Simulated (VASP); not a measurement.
Set up this calculation in VASP 6.6.1, as the native input.

| Property | Result |
| --- | --- |
| Task | single point |
| Functional | r2SCAN |
| Potentials or basis | VASP PAW PBE potentials, release 64 (Mo_sv, Se) |
| Cutoff | 520 eV |
| k mesh | 12 × 12 × 12 |
| Occupations | gaussian, width 0.1 eV |
| Spin | collinear spin |
| Starting moments | [2.0, 0.0] μB |
| Hubbard terms | Mo d U = 4.38 eV |
| Dipole correction | no |
| Further INCAR settings | ALGO = Normal; EDIFF = 1e-06; NBANDS = 21 |

MoSe:

```
Mo Se
1.0
     3.48350    0.00000    0.00000
     0.00000    3.48350    0.00000
     0.00000    0.00000    3.48350
Mo Se
1 1
Direct
  0.00000 0.00000 0.00000
  0.50000 0.50000 0.50000
```

The input as run:

POSCAR

```
MoSe
1.0
    3.4835028087      0.0000000000      0.0000000000
    0.0000000000      3.4835028087      0.0000000000
    0.0000000000      0.0000000000      3.4835028087
Mo Se
1 1
Direct
    0.0000000000      0.0000000000      0.0000000000
    0.5000000000      0.5000000000      0.5000000000
```

INCAR.step1

```
SYSTEM = MoSe
PREC = Accurate
ENCUT = 520
ISMEAR = 0
SIGMA = 0.1
LREAL = .FALSE.
LASPH = .TRUE.
NELM = 150
ISPIN = 2
MAGMOM = 2 0
LMAXMIX = 4
LDAU = .TRUE.
LDAUTYPE = 2
LDAUL = 2 -1
LDAUU = 4.38 0
LDAUJ = 0 0
NBANDS = 21
GGA = PE
ALGO = Normal
EDIFF = 1E-4
LWAVE = .TRUE.
LCHARG = .FALSE.
```

INCAR.step2

```
SYSTEM = MoSe
PREC = Accurate
ENCUT = 520
EDIFF = 1E-6
ISMEAR = 0
SIGMA = 0.1
LREAL = .FALSE.
LASPH = .TRUE.
NELM = 150
ALGO = Normal
ISIF = 2
LWAVE = .FALSE.
LCHARG = .FALSE.
ISPIN = 2
MAGMOM = 2 0
LORBIT = 11
LMAXMIX = 4
LDAU = .TRUE.
LDAUTYPE = 2
LDAUL = 2 -1
LDAUU = 4.38 0
LDAUJ = 0 0
LDAUPRINT = 1
METAGGA = R2SCAN
LMIXTAU = .TRUE.
NBANDS = 21
ISTART = 1
```

KPOINTS

```
regular mesh
0
G
  12 12 12
  0 0 0
```

Potentials or basis: VASP PAW PBE potentials, release 64 (Mo_sv, Se).

Run with:

```bash
$ cat potpaw_PBE.64/Mo_sv/POTCAR potpaw_PBE.64/Se/POTCAR > POTCAR
$ cp INCAR.step1 INCAR
$ mpirun -np 1 vasp_std > vasp.out
$ cp INCAR.step2 INCAR
$ mpirun -np 1 vasp_std > vasp.out
```

Results of the run:

The pressure is 0.6 GPa, the band gap on the k mesh is zero (filled and empty bands overlap) and the net moment is 4.00 μB per cell. The site moments are Mo +3.80; Se -0.26 μB. The valence electrons inside the program's atomic spheres are Mo 12.17; Se 3.86.

Caveat: the PAW data sets were made with another functional, which shifts forces and pressure a little.

Wall time 13 min on 1 thread of AMD EPYC 7R13 Processor (Zen 3), on a shared host, peak memory 0.23 GiB.
